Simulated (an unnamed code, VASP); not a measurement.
**TiRu4 in VASP and in the unnamed code**

```xyz
10
Lattice="4.7716 0.0000 -0.0058 0.0000 4.3493 0.0000 -2.4410 0.0000 6.8475" Properties=species:S:1:pos:R:3 pbc="T T T"
Ti    0.7021    3.2620    1.3614
Ti    1.6285    1.0873    5.4804
Ru    1.5861    1.0873    2.7300
Ru    0.7445    3.2620    4.1117
Ru    1.6338    1.0873    0.0359
Ru   -1.6008    3.2620    5.4300
Ru   -0.7982    1.0873    4.0806
Ru    3.9314    1.0873    1.4117
Ru    3.1288    3.2620    2.7612
Ru    0.6968    3.2620    6.8059
```

Alike in both runs: functional PBE; k mesh 8 × 8 × 6; occupations gaussian, width 0.1 eV; no spin polarisation.

The unnamed code relaxed the structure, and its values are those at the end. VASP's run is a single point on that final structure, the one shown.

|  | VASP | unnamed code |
| --- | --- | --- |
| version | VASP 6.6.1 | unnamed code |
| potentials or method | VASP PAW PBE potentials, release 64 (Ti_sv, Ru_pv) | scalar-relativistic, plane waves, PAW |
| plane-wave cutoff (eV) | 520 | 420 |
| valence electrons in the cell | 136 | 152 |

The unnamed code gave:

```
gap on the k mesh at the Fermi level (eV) : none
pressure (GPa)                            : 0.0
```

**Question.** Which values does VASP return?

**Answer.** gap on the k mesh at the Fermi level (eV): none; pressure (GPa): -0.1.

A gap of «none» marks a metal or a gap that the smearing closes. VASP's potentials hold 136 valence electrons a cell and the unnamed code's 152, so a difference there can come from the potentials and not from the codes.

Cost of the runs:

- unnamed code: 7.7 min of wall time on 1 thread of an Intel Xeon Platinum 8488C (Sapphire Rapids), started by `dft run input.yaml --threads 1 --pin off --max-ram 2560MiB --backend cpu --events-out ev --progress --plain --runs-dir out`.

Each run was timed once on a shared host, so it is rough. The unnamed code's time covers its whole relaxation, of 7 steps. The unnamed code was a development build.
